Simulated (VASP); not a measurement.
Au, 2 atoms in the cell. Symmetry: P6_3/mmc, No. 194, hexagonal system. Conventional cell: a = 2.813 Å, b = 2.813 Å, c = 4.880 Å, α = 90.00°, β = 90.00°, γ = 120.00°. Au (site symmetry -6m2) has 12 Au at 2.81 to 2.93 Å within 3.7 Å. This isn't the form of Au at room conditions, which is fcc. This cell differs from its parent crystal: strain -0.030 along x and y, +0.000 along z.

```yaml
Program: VASP 6.6.1
Task: single point
Functional: PBEsol
Potentials_or_basis: VASP PAW PBE potentials, release 64 (Au)
Cutoff: 520 eV
k_mesh: 18 × 18 × 10
Occupations: gaussian, width 0.15 eV
Spin: no spin polarisation
Dipole_correction: no
Further_INCAR_settings: ALGO = Fast; EDIFF = 1e-06; NBANDS = 18
```

Potentials or basis: VASP PAW PBE potentials, release 64 (Au).

Command:

```sh
$ cat potpaw_PBE.64/Au/POTCAR > POTCAR
$ mpirun -np 1 vasp_std > vasp.out
```

Hardware: 1 thread of AMD EPYC 7R13 Processor (Zen 3), with other jobs on the host.

Task: Estimate the wall time of this run.

Result: Wall time 99 s on 1 thread of AMD EPYC 7R13 Processor (Zen 3), with other jobs on the host, peak memory 0.2 GiB. Counts: scf iterations 12, k points 222.
